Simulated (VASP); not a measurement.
# Ir (Fm-3m) in VASP: notebook

Runs on Ir. Level: PBEsol. Tasks: single point, relaxation of cell and atoms.

All numbers are computed with VASP 6.6.1; they aren't measurements. Logs are shortened: lines on timing, memory, paths and dates and some standing lists are left out, and cuts for length are marked.

## Step 1: The cell of the first run

It takes space group Fm-3m (No. 225, cubic). Conventional cell: a = 3.831 Å, b = 3.831 Å, c = 3.831 Å, α = 90.00°, β = 90.00°, γ = 90.00°. Within 3.6 Å of Ir (site symmetry m-3m) lie 12 Ir at 2.71 Å.

## Step 2: Single point, PBEsol

INCAR reads:

```
SYSTEM = Ir
ALGO = Normal
EDIFF = 1E-6
ENCUT = 500
GGA = PS
GGA_COMPAT = .False.
ISIF = 2
ISMEAR = -1
LASPH = .True.
LCHARG = .False.
LREAL = .False.
LWAVE = .False.
NBANDS = 10
NELM = 120
PREC = Accurate
SIGMA = 0.1
```

KPOINTS reads:

```
k-points
0
Gamma
  20 20 20
  0 0 0
```

POSCAR reads:

```
Ir
1.0
    0.0000000000      1.9153991522      1.9153991522
    1.9153991522      0.0000000000      1.9153991522
    1.9153991522      1.9153991522      0.0000000000
Ir
1
Direct
    0.0000000000      0.0000000000      0.0000000000
```

Potentials or basis: VASP PAW PBE potentials, release 64 (Ir).

Command:

```bash
$ cat potpaw_PBE.64/Ir/POTCAR > POTCAR
$ mpirun -np 1 vasp_std > vasp.out
```

OUTCAR:

```text
SYSTEM = Ir
   EDIFF = 1E-6
   ENCUT = 500
   GGA = PS
   ISIF = 2
   ISMEAR = -1
   LASPH = .True.
   LREAL = .False.
   NELM = 120
   PREC = Accurate

 ion  position               nearest neighbor table
   1  0.000  0.000  0.000-

  LATTYP: Found a face centered cubic cell.
 ALAT       =     3.8307983044

  Lattice vectors:

 A1 = (   0.0000000000,   1.9153991522,   1.9153991522)
 A2 = (   1.9153991522,   0.0000000000,   1.9153991522)
 A3 = (   1.9153991522,   1.9153991522,   0.0000000000)

Analysis of symmetry for initial positions (statically):
=====================================================================
 Subroutine PRICEL returns:
 Original cell was already a primitive cell.

 Routine SETGRP: Setting up the symmetry group for a
 face centered cubic supercell.

 Subroutine GETGRP returns: Found 48 space group operations
 (whereof 48 operations were pure point group operations)
 out of a pool of 48 trial point group operations.

The static configuration has the point symmetry O_h .

Analysis of symmetry for dynamics (positions and initial velocities):
=====================================================================
 Subroutine PRICEL returns:
 Original cell was already a primitive cell.

 Routine SETGRP: Setting up the symmetry group for a
 face centered cubic supercell.

 Subroutine GETGRP returns: Found 48 space group operations
 (whereof 48 operations were pure point group operations)
 out of a pool of 48 trial point group operations.

The dynamic configuration has the point symmetry O_h .

 Subroutine INISYM returns: Found 48 space group operations
 (whereof 48 operations are pure point group operations),
 and found     1 'primitive' translations

----------------------------------------------------------------------------------------

                                     Primitive cell

  volume of cell :      14.0543

  direct lattice vectors                    reciprocal lattice vectors
     0.000000000  1.915399152  1.915399152    -0.261042196  0.261042196  0.261042196
     1.915399152  0.000000000  1.915399152     0.261042196 -0.261042196  0.261042196
     1.915399152  1.915399152  0.000000000     0.261042196  0.261042196 -0.261042196

  length of vectors
     2.708783458  2.708783458  2.708783458     0.452138346  0.452138346  0.452138346

  position of ions in fractional coordinates (direct lattice)
     0.000000000  0.000000000  0.000000000

  ion indices of the primitive-cell ions
   primitive index   ion index
                 1           1

----------------------------------------------------------------------------------------

 KPOINTS: k-points

Automatic generation of k-mesh.
 Grid dimensions read from file:
 generate k-points for:   20   20   20

 Generating k-lattice:

  Cartesian coordinates                     Fractional coordinates (reciprocal lattice)
    -0.013052110  0.013052110  0.013052110     0.050000000  0.000000000  0.000000000
     0.013052110 -0.013052110  0.013052110     0.000000000  0.050000000  0.000000000
     0.013052110  0.013052110 -0.013052110     0.000000000  0.000000000  0.050000000

  Length of vectors
     0.022606917  0.022606917  0.022606917

  Shift w.r.t. Gamma in fractional coordinates (k-lattice)
     0.000000000  0.000000000  0.000000000

 Subroutine IBZKPT returns following result:
 ===========================================

 Found    256 irreducible k-points:

 Following reciprocal coordinates:
            Coordinates               Weight
  0.000000  0.000000  0.000000      1.000000
  0.050000  0.000000  0.000000      8.000000
  0.100000  0.000000  0.000000      8.000000
  0.150000  0.000000  0.000000      8.000000
  0.200000  0.000000  0.000000      8.000000
  0.250000  0.000000  0.000000      8.000000
[... 16 lines left out ...]
 -0.400000  0.050000  0.000000     24.000000
 -0.350000  0.050000  0.000000     24.000000
 [... further k-points ...]
   k-points           NKPTS =    256   k-points in BZ     NKDIM =    256   number of bands    NBANDS=     10
   number of dos      NEDOS =    301   number of ions     NIONS =      1
   total plane-waves  NPLWV =   8000
   dimension x,y,z NGX =    20 NGY =   20 NGZ =   20
   dimension x,y,z NGXF=    40 NGYF=   40 NGZF=   40
   ions per type =               1
   NGX,Y,Z   is equivalent  to a cutoff of  12.27, 12.27, 12.27 a.u.
   NGXF,Y,Z  is equivalent  to a cutoff of  24.55, 24.55, 24.55 a.u.
 SYSTEM =  Ir
   PREC   = accura    normal or accurate (medium, high low for compatibility)
   ISTART =      0    job   : 0-new  1-cont  2-samecut
   ICHARG =      2    charge: 1-file 2-atom 10-const
   ISPIN  =      1    spin polarized calculation?
   LNONCOLLINEAR =      F non collinear calculations
   LSORBIT =      F    spin-orbit coupling
   LASPH  =      T    aspherical Exc in radial PAW
   ENCUT  =  500.0 eV  36.75 Ry    6.06 a.u.   4.94  4.94  4.94*2*pi/ulx,y,z
   NELM   =    120;   NELMIN=  2; NELMDL= -5     # of ELM steps
   EDIFF  = 0.1E-05   stopping-criterion for ELM
   LREAL  =      F    real-space projection
   EDIFFG = 0.1E-04   stopping-criterion for IOM
   NSW    =      0    number of steps for IOM
   IBRION =     -1    ionic relax: 0-MD 1-quasi-New 2-CG
   NFREE  =      0    steps in history (QN), initial steepest desc. (CG)
   ISIF   =      2    stress and relaxation
   ISYM   =      2    0-nonsym 1-usesym 2-fastsym
   POTIM  = 0.5000    time-step for ionic-motion
   TEBEG  =    0.0;   TEEND  =   0.0 temperature during run
   PSTRESS=    0.0 pullay stress
   NELECT =       9.0000    total number of electrons
   NUPDOWN=      -1.0000    fix difference up-down
   EMIN   =  10.00;   EMAX   =-10.00  energy-range for DOS
   EFERMI =   0.00;   METHOD = LEGACY
   ISMEAR =    -1;   SIGMA  =   0.10  broadening in eV -4-tet -1-fermi 0-gaus
   EFERMI_NEDOS =   21; number of points for ismear=-14 and -15
   IALGO  =     38    algorithm
   IMIX   =      4    mixing-type and parameters
     AMIX     =   0.40;   BMIX     =  1.00
     AMIX_MAG =   1.60;   BMIX_MAG =  1.00
  volume/ion in A,a.u.               =      14.05        94.84
  Fermi-wavevector in a.u.,A,eV,Ry     =   1.411085  2.666563 27.091372  1.991160
  Thomas-Fermi vector in A             =   2.532972
   LORBIT       =      0    0 simple, 1 ext, 2 COOP (PROOUT), +10 PAW based schemes
   GGA     = PS    functional components
   LHFCALC =     F    Hartree Fock is set to
   AEXX    =    0.0000 exact exchange contribution
   IVDW    =     0    specifies the selected vdW correction
   LEPSILON=     F    determine dielectric tensor
   LRPA    =     F    only Hartree local field effects (RPA)
 non-spin polarized calculation
  energy-cutoff  :      500.00
  volume of cell :       14.05
 maximum number of plane-waves:       369
   NGX =  9   NGY =  9   NGZ =  9

 number of electron       9.0000000 magnetization

 Free energy of the ion-electron system (eV)
  ---------------------------------------------------
  ext. energy  EPLUGINS =         0.00000000
  ---------------------------------------------------
  free energy    TOTEN  =        -9.83610059 eV

  energy without entropy =       -9.80916121  energy(sigma->0) =       -9.82263090

 E-fermi :  10.3238     XC(G=0): -14.1408

 val. band max:       10.3210622049   @ k =   0.3000   0.2000   0.0000
 cond. band min:      10.3285596784   @ k =  -0.4000   0.4500   0.0500
 fundamental gap:      0.0074974735
 Fermi energy:        10.3237987717

 k-point     1 :       0.0000    0.0000    0.0000
  band No.  band energies     occupation
      1      -0.9010      2.00000
      2       6.4173      2.00000
      3       6.4173      2.00000
      4       6.4173      2.00000
      5       9.1604      1.99998
      6       9.1604      1.99998
      7      24.6681      0.00000
      8      30.2796      0.00000
      9      30.2796      0.00000
     10      30.2796      0.00000

 k-point     2 :       0.0500    0.0000    0.0000
  band No.  band energies     occupation
      1      -0.7885      2.00000
      2       6.3560      2.00000
      3       6.4668      2.00000
      4       6.4669      2.00000
      5       9.1276      1.99999
      6       9.1276      1.99999
      7      24.8646      0.00000
      8      29.6519      0.00000
      9      30.4654      0.00000
     10      30.4654      0.00000

 k-point     3 :       0.1000    0.0000    0.0000
  band No.  band energies     occupation
      1      -0.4602      2.00000
      2       6.1935      2.00000
      3       6.6006      2.00000
      4       6.6006      2.00000
      5       9.0505      1.99999
      6       9.0505      1.99999
      7      25.4146      0.00000
      8      28.3694      0.00000
      9      31.0089      0.00000
     10      31.0089      0.00000

 k-point     4 :       0.1500    0.0000    0.0000
  band No.  band energies     occupation
      1       0.0528      2.00000
      2       5.9909      2.00000
      3       6.7682      2.00000
      4       6.7682      2.00000
      5       8.9946      2.00000
      6       8.9946      2.00000
      7      26.1566      0.00000
      8      27.0061      0.00000
      9      31.8687      0.00000
     10      31.8687      0.00000
[... 222 lines left out ...]
 k-point    22 :      -0.4500    0.0500    0.0000
  band No.  band energies     occupation
      1       2.2456      2.00000
      2       6.2499      2.00000
      3       6.4043      2.00000
      4       8.9244      2.00000
      5      11.1131      0.00075
      6      11.7760      0.00000
      7      17.8645      0.00000
      8      24.4523      0.00000
      9      29.8796      0.00000
     10      30.4290      0.00000

 k-point    23 :      -0.4000    0.0500    0.0000
  band No.  band energies     occupation
      1       2.2498      2.00000
      2       6.3415      2.00000
      3       6.4710      2.00000
      4       8.2037      2.00000
      5      10.7217      0.03673
      6      11.4598      0.00002
      7      19.0138      0.00000
      8      24.7878      0.00000
      9      30.2318      0.00000
     10      31.3289      0.00000

 k-point    24 :      -0.3500    0.0500    0.0000
  band No.  band energies     occupation
      1       2.2075      2.00000
      2       6.4847      2.00000
      3       6.5967      2.00000
      4       7.2317      2.00000
      5      10.1885      1.58912
      6      10.9820      0.00277
      7      20.6011      0.00000
      8      25.4228      0.00000
      9      31.0137      0.00000
     10      32.6859      0.00000

 [... further k-points ...]

------------------------ aborting loop because EDIFF is reached ----------------------------------------

  FORCE on cell =-STRESS in cart. coord.  units (eV):
  Direction    XX          YY          ZZ          XY          YZ          ZX
  --------------------------------------------------------------------------------------
  -------------------------------------------------------------------------------------
  Total        0.0840998      0.0840998      0.0840998      0.0000000      0.0000000      0.0000000
  in kB        9.5873261      9.5873261      9.5873261      0.0000000      0.0000000      0.0000000
  external PRESSURE =       9.5873261 kB  Pullay stress =       0.0000000 kB

 VOLUME and BASIS-vectors are now :
 -----------------------------------------------------------------------------
  energy-cutoff  :      500.00
  volume of cell :       14.05
      direct lattice vectors                 reciprocal lattice vectors
     0.000000000  1.915399152  1.915399152    -0.261042196  0.261042196  0.261042196
     1.915399152  0.000000000  1.915399152     0.261042196 -0.261042196  0.261042196
     1.915399152  1.915399152  0.000000000     0.261042196  0.261042196 -0.261042196

 POSITION                                       TOTAL-FORCE (eV/Angst)
 -----------------------------------------------------------------------------------
      0.00000      0.00000      0.00000        -0.000000     -0.000000     -0.000000
 -----------------------------------------------------------------------------------
    total drift:                                0.000000      0.000000      0.000000

  FREE ENERGIE OF THE ION-ELECTRON SYSTEM (eV)
  ---------------------------------------------------
  free  energy   TOTEN  =        -9.8361005948 eV

  energy  without entropy=       -9.8091612126  energy(sigma->0) =       -9.82263090
```

Run time: 19 s. Hardware: 1 thread of Intel Xeon Platinum 8488C (Sapphire Rapids), shared host; peak memory 0.15 GiB.

Results:

| Item | Value |
| --- | --- |
| Free energy | -9.8361 eV |
| Pressure | 1.0 GPa |
| Band gap on the k mesh | zero (an odd number of electrons rules out a gap without spin polarisation) |

Levels at points of the mesh, in eV from the Fermi level:
| k point | band 2 | band 3 | band 4 | band 5 | band 6 | band 7 |
| --- | --- | --- | --- | --- | --- | --- |
| (0.00, 0.00, 0.00) | -3.91 | -3.91 | -3.91 | -1.16 | -1.16 | 14.34 |
| (0.50, 0.00, 0.00) | -4.01 | -4.01 | -0.80 | 0.95 | 0.95 | 7.33 |
| (0.50, 0.50, 0.00) | -7.40 | 0.93 | 1.53 | 1.53 | 1.68 | 10.59 |

Caveat: the PAW data sets were made with another functional, which shifts forces and pressure a little; spin-orbit coupling is left out, which moves the levels of the heavy elements.

## Step 3: Relaxation of cell and atoms, PBEsol

INCAR reads:

```
SYSTEM = Ir
ALGO = Normal
EDIFF = 1E-7
EDIFFG = -0.002
ENCUT = 500
GGA = PS
GGA_COMPAT = .False.
IBRION = 2
ISIF = 3
ISMEAR = -1
LASPH = .True.
LCHARG = .False.
LREAL = .False.
LWAVE = .False.
NELM = 120
NELMIN = 4
NSW = 100
PREC = Accurate
SIGMA = 0.1
```

KPOINTS is that of step 2.

POSCAR reads:

```
Ir
1.0
    0.0000000000      1.9156000000      1.9156000000
    1.9156000000      0.0000000000      1.9156000000
    1.9156000000      1.9156000000      0.0000000000
Ir
1
Direct
    0.0000000000      0.0000000000      0.0000000000
```

Potentials or basis: VASP PAW PBE potentials, release 64 (Ir).

Command:

```bash
$ cat potpaw_PBE.64/Ir/POTCAR > POTCAR
$ mpirun -np 1 vasp_std > vasp.out
```

It took 32 s on 1 thread of Intel Xeon Platinum 8488C (Sapphire Rapids), shared host; peak memory 0.15 GiB.

It converged, with:

```
Free energy                           : -9.8362 eV
Relaxed volume                        : 14.09 Å³/atom
Relaxed cell                          : a = 2.711 Å, b = 2.711 Å, c = 2.711 Å, α = 60.00°, β = 60.00°, γ = 60.00°
Space group after relaxing (to 0.1 Å) : Fm-3m (No. 225)
Energy gained by relaxing             : 0.1 meV/atom
Ionic steps                           : 3
Pressure after relaxing               : 0.0 GPa
Band gap on the k mesh                : zero (an odd number of electrons rules out a gap without spin polarisation)
```

Final structure:
```
Ir
1.0
     0.00000    1.91696    1.91696
     1.91696    0.00000    1.91696
     1.91696    1.91696    0.00000
Ir
1
Cartesian
  0.0000 0.0000 0.0000
```

Levels at points of the mesh, in eV from the Fermi level:
```
           k point  band 2  band 3  band 4  band 5  band 6  band 7
(0.00, 0.00, 0.00)   -3.89   -3.89   -3.89   -1.16   -1.16   14.35
(0.50, 0.00, 0.00)   -3.99   -3.99   -0.79    0.95    0.95    7.30
(0.50, 0.50, 0.00)   -7.38    0.93    1.53    1.53    1.68   10.56
```

Caveat: the PAW data sets were made with another functional, which shifts forces and pressure a little; spin-orbit coupling is left out, which moves the levels of the heavy elements.
